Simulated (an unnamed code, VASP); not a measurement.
## Zr2HS4: VASP beside the unnamed code

```xyz
14
Lattice="7.2977 0.0000 0.0000 -3.6488 6.3200 0.0000 0.0000 0.0000 20.9172" Properties=species:S:1:pos:R:3 pbc="T T T"
S     1.8244    1.0533    4.0000
S     0.0000    4.2133    4.0000
S     5.4733    1.0533    4.0000
S     3.6488    4.2133    4.0000
S     0.0000    2.1067    6.9172
S    -1.8244    5.2666    6.9172
S     3.6488    2.1067    6.9172
S     1.8244    5.2666    6.9172
Zr    0.0000    0.0000    5.4586
Zr   -1.8244    3.1600    5.4586
Zr    3.6488    0.0000    5.4586
Zr    1.8244    3.1600    5.4586
H     0.0000    3.9416    8.3272
H     0.0000    6.5916    8.3272
```

Alike in both runs: task single point; functional PBE; dispersion D3(BJ); k mesh 6 × 6 × 1; occupations gaussian, width 0.05 eV; no spin polarisation.

|  | VASP | unnamed code |
| --- | --- | --- |
| version | VASP 6.6.1 | unnamed code |
| potentials or method | VASP PAW PBE potentials, release 64 (S, Zr_sv, H) | scalar-relativistic, plane waves, PAW |
| plane-wave cutoff (eV) | 400 | 420 |
| valence electrons in the cell | 98 | 98 |

```tsv
	VASP	unnamed code	unnamed code less VASP
gap on the k mesh at the Fermi level (eV)	0.07	0.07	-0.003
least direct gap on the mesh (eV)	0.19	0.19	-0.002
rms of the force components (eV/Å)	0.277	0.277	-0.0003
```

The unnamed code's warnings: xc potential rough in thin density.

Cost of the runs:

|  | VASP | unnamed code |
| --- | --- | --- |
| wall time | not given | 105 s |
| run on | 1 core | 2 threads |
| processor | Intel Xeon 6975P-C (Granite Rapids) | Arm Neoverse N1 |
| launch command | `mpirun -np 1 vasp_std > vasp.out` | `dft run input.yaml --threads 2 --pin off --max-ram 6144MiB --backend cpu --events-out ev --progress --plain --runs-dir out` |

Each time is that of a single run on a host shared with other jobs, which can slow it. A time includes anything else that the run computed. The unnamed code was a development build.
